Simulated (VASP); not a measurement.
A run of VASP 6.6.1 is set up as follows.

Contents of INCAR:

```
ALGO = Normal ; EDIFF = 1E-6
ENCUT = 500 ; GGA = PE
GGA_COMPAT = F ; ISIF = 2
ISMEAR = 0 ; ISPIN = 2
LASPH = T ; LCHARG = F
LMAXMIX = 6 ; LORBIT = 11
LREAL = F ; LWAVE = F
MAGMOM = 0.5 0 ; NBANDS = 23
NELM = 200 ; PREC = Accurate
SIGMA = 0.05
```

Contents of KPOINTS:

```
k-points
0
Gamma
  10 10 10
```

Contents of POSCAR:

```
CmSe
1.0
    0.0000000000      2.9371902137      2.9371902137
    2.9371902137      0.0000000000      2.9371902137
    2.9371902137      2.9371902137      0.0000000000
Cm Se
1 1
Direct
    0.5000000000      0.5000000000      0.5000000000
    0.0000000000      0.0000000000      0.0000000000
```

Potentials or basis: VASP PAW PBE potentials, release 64 (Cm, Se).

The run is started by

```sh
$ cat potpaw_PBE.64/Cm/POTCAR potpaw_PBE.64/Se/POTCAR > POTCAR
$ mpirun -np 1 vasp_std > vasp.out
```

Question: What does it give for the pressure?

Answer: -0.5 GPa.

Question: What does it give for the site moments?

Answer: Cm +6.51; Se -0.04 μB.

Caveat: the magnetic or orbital state may not be the lowest.

Time and hardware: the PBE single point behind this (2 atoms in its input) needed 5.8 min of wall time on one MPI rank of Intel Xeon 8259CL. The host was shared with other jobs.
